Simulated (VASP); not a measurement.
Set up this calculation in VASP 6.6.1, as the native input.

* Task: single point
* Functional: PBE
* Potentials or basis: VASP PAW PBE potentials, release 64 (Pr_3, Br), 4f in core
* Cutoff: 500 eV
* k mesh: 4 × 4 × 4
* Occupations: gaussian, width 0.1 eV
* Spin: no spin polarisation
* Dipole correction: no
* Mended: yes
* Further INCAR settings: ALGO = Normal; EDIFF = 1e-06; NBANDS = 32

The structure of Pr3Br2 lies in POSCAR:

```
Pr3Br2
1.0
    4.7208912500      0.0000000000      0.0000000000
    0.0000000000      4.7208912500      0.0000000000
    0.0000000000      0.0000000000      4.7208912500
Pr Br
3 2
Direct
    0.0000000000      0.5000000000      0.5000000000
    0.5000000000      0.0000000000      0.5000000000
    0.5000000000      0.5000000000      0.0000000000
    0.0000000000      0.0000000000      0.0000000000
    0.5000000000      0.5000000000      0.5000000000
```

The cell was built from a structure type or drawn by symmetry, and may not be a known phase.

These files were run (other wordings do the same):

INCAR

```
SYSTEM = Pr3Br2
PREC = Accurate
ENCUT = 500
EDIFF = 1E-6
ISMEAR = 0
SIGMA = 0.1
LREAL = .FALSE.
LASPH = .TRUE.
NELM = 200
ALGO = Normal
ISIF = 2
LWAVE = .FALSE.
LCHARG = .FALSE.
GGA = PE
NBANDS = 32
GGA_COMPAT = .FALSE.
LMAXMIX = 6
```

KPOINTS

```
Automatic mesh
0
G
  4 4 4
  0 0 0
```

Potentials or basis: VASP PAW PBE potentials, release 64 (Pr_3, Br), 4f in core.

The run is started by

```console
$ cat potpaw_PBE.64/Pr_3/POTCAR potpaw_PBE.64/Br/POTCAR > POTCAR
$ mpirun -np 1 vasp_std > vasp.out
```

It gave:

```
Pressure               : 68.1 GPa
Band gap on the k mesh : zero (an odd number of electrons rules out a gap without spin polarisation)
```

Caveat: the cell stands under pressure; spin-orbit coupling is left out, which moves the levels of the heavy elements; the 4f electrons are frozen in the core, so they carry no moment and show no levels; an odd number of electrons without spin polarisation forces a metal; a magnetic or distorted state may lie lower; the run has no spin polarisation.

Run time: 44 s on 1 thread of Intel(R) Xeon(R) Platinum 8488C (Sapphire Rapids), on a shared host, peak memory 0.21 GiB.
